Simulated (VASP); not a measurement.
Wanted: the native input for a VASP 6.6.1 run.

| Item | Value |
| --- | --- |
| Task | single point |
| Functional | LDA |
| Potentials or basis | VASP PAW LDA potentials, release 64 (Cr_pv) |
| Cutoff | 520 eV |
| k mesh | 18 × 18 × 18 |
| Occupations | methfessel-paxton, width 0.1 eV |
| Spin | no spin polarisation |
| Dipole correction | no |
| Further INCAR settings | ALGO = Fast; EDIFF = 1e-06; NBANDS = 19 |

The structure of Cr lies in POSCAR:

```
Cr
1.0
    2.8020843679      0.0000000000      0.0000000000
    0.0000000000      2.8020843679      0.0000000000
    0.0000000000      0.0000000000      2.7811732905
Cr
2
Direct
    0.0000000000      0.0000000000      0.0000000000
    0.5000000000      0.5000000000      0.5000000000
```

The input as run:

INCAR

```
SYSTEM = Cr
ALGO = Fast
EDIFF = 1E-6
ENCUT = 520
GGA = CA
ISIF = 2
ISMEAR = 1
LASPH = .TRUE.
LCHARG = .TRUE.
LELF = .TRUE.
LREAL = .FALSE.
LVHAR = .TRUE.
LWAVE = .FALSE.
NBANDS = 19
NELM = 60
PREC = Accurate
SIGMA = 0.1
```

KPOINTS

```
k-points
0
G
  18 18 18
  0 0 0
```

Potentials or basis: VASP PAW LDA potentials, release 64 (Cr_pv).

Command:

```console
$ cat potpaw_LDA.64/Cr_pv/POTCAR > POTCAR
$ mpirun -np 1 vasp_std > vasp.out
```

It gave:

```
Pressure               : -2.1 GPa
Band gap on the k mesh : zero (bands 12 and 13 overlap by 1.68 eV)
```

Caveat: the run has no spin polarisation.

Wall time 81 s on 1 thread of Intel(R) Xeon(R) 6975P-C (Granite Rapids), with other jobs on the host, peak memory 0.28 GiB.
